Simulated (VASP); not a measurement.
# Ce2O (antifluorite type): single point with PBE

Crystal: Ce2O (antifluorite type).

```
CELL_PARAMETERS angstrom
0.00000 2.99729 2.99729
2.99729 0.00000 2.99729
2.99729 2.99729 0.00000
ATOMIC_POSITIONS crystal
Ce 0.25000 0.25000 0.25000
Ce 0.75000 0.75000 0.75000
O 0.00000 0.00000 0.00000
```

* Program: VASP 6.6.1
* Task: single point
* Functional: PBE
* Potentials or basis: VASP PAW PBE potentials, release 64 (Ce, O)
* Cutoff: 520 eV
* k mesh: 16 × 16 × 16
* Occupations: fermi-dirac, width 0.0612256 eV
* Spin: no spin polarisation

```
Pressure               : 4.0 GPa
Band gap on the k mesh : zero (bands 15 and 16 overlap by 0.09 eV)
```

Levels at points of the mesh, in eV from the Fermi level:
```tsv
k point	band 12	band 13	band 14	band 15	band 16	band 17	band 18	band 19
(0.00, 0.00, 0.00)	-6.60	-2.18	-2.18	-1.58	0.50	0.50	0.50	0.55
(0.50, 0.00, 0.00)	-4.94	-1.16	-0.27	-0.27	0.31	0.31	0.31	0.31
(0.50, 0.50, 0.00)	-4.96	-2.57	-0.95	-0.15	0.22	0.22	0.25	0.48
```

Run time: 4.9 min on 1 thread of AMD EPYC 7R43 64-Core Processor (Zen 3), with other jobs on the host, peak memory 0.28 GiB.

Caveat: the cell stands under pressure; spin-orbit coupling is left out, which moves the levels of the heavy elements; the run has no spin polarisation; semilocal functionals describe open f shells poorly, which spoils levels, moments and volumes. Spin polarisation is off, so any magnetic state and its effect on volume and gap are missing.
